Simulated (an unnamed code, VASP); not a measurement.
## Two plane-wave programs on SiH6N2F4

```
Si H N F
1.0
     5.11857    0.00000    0.00000
     0.00000    7.21941    0.00000
    -0.25464    0.00000    6.89485
Si H N F
2 12 4 8
Direct
  0.00000 0.50000 0.50000
  0.00000 0.00000 0.00000
  0.58492 0.48629 0.30340
  0.41508 0.98628 0.19661
  0.41508 0.51372 0.69661
  0.58492 0.01371 0.80339
  0.82125 0.56867 0.17006
  0.17875 0.06867 0.32994
  0.17875 0.43133 0.82994
  0.82125 0.93133 0.67006
  0.80046 0.34105 0.21032
  0.19954 0.84105 0.28968
  0.19954 0.65895 0.78968
  0.80046 0.15895 0.71032
  0.77894 0.46966 0.27191
  0.22106 0.96966 0.22809
  0.22106 0.53034 0.72809
  0.77894 0.03034 0.77191
  0.89087 0.72224 0.51665
  0.10912 0.22224 0.98335
  0.10912 0.27776 0.48335
  0.89087 0.77776 0.01665
  0.24786 0.57510 0.35825
  0.75214 0.07509 0.14175
  0.75214 0.42490 0.64175
  0.24786 0.92490 0.85825
```

Alike in both runs: task electric field gradients; functional r2SCAN; k mesh 4 × 3 × 3; occupations fermi-dirac, width 0.02 eV; no spin polarisation.

|  | VASP | unnamed code |
| --- | --- | --- |
| version | VASP 6.6.1 | unnamed code |
| potentials or method | VASP PAW PBE potentials, release 64 (Si, H, N, F) | plane-wave PAW, scalar-relativistic |
| plane-wave cutoff (eV) | 520 | 500 |
| valence electrons in the cell | 96 | 96 |

|  | VASP | unnamed code | unnamed code less VASP |
| --- | --- | --- | --- |
| gap on the k mesh at the Fermi level (eV) | 7.41 | 7.41 | -0.004 |
| pressure (GPa) | -3.3 | -3.4 | -0.15 |
| traceless stress, the component that is largest in VASP (GPa) | 0.33 | 0.69 | +0.368 |
| rms of the force components (eV/Å) | 0.174 | 0.232 | +0.0590 |
| size of Vzz on the site where it differs most (V/Å²) | 30.4 | 32.0 | +1.61 |

VASP's potentials were made for PBE, not for r2SCAN. Atom by atom the forces differ by 0.061 eV/Å (rms over components). The functional is the same, so the differences come from potentials, cutoffs and numerics.

Cost of the runs:

- unnamed code: 45 s of wall time on 1 thread of an Arm Neoverse V2, started by `dft run input.yaml --threads 1 --pin off --max-ram 2560MiB --backend cpu --events-out ev --progress --plain --runs-dir out`.

Each run was timed once on a host shared with other jobs, which can slow it. A time includes anything else that the run computed. The unnamed code was a development build. These times show the scale of the cost.
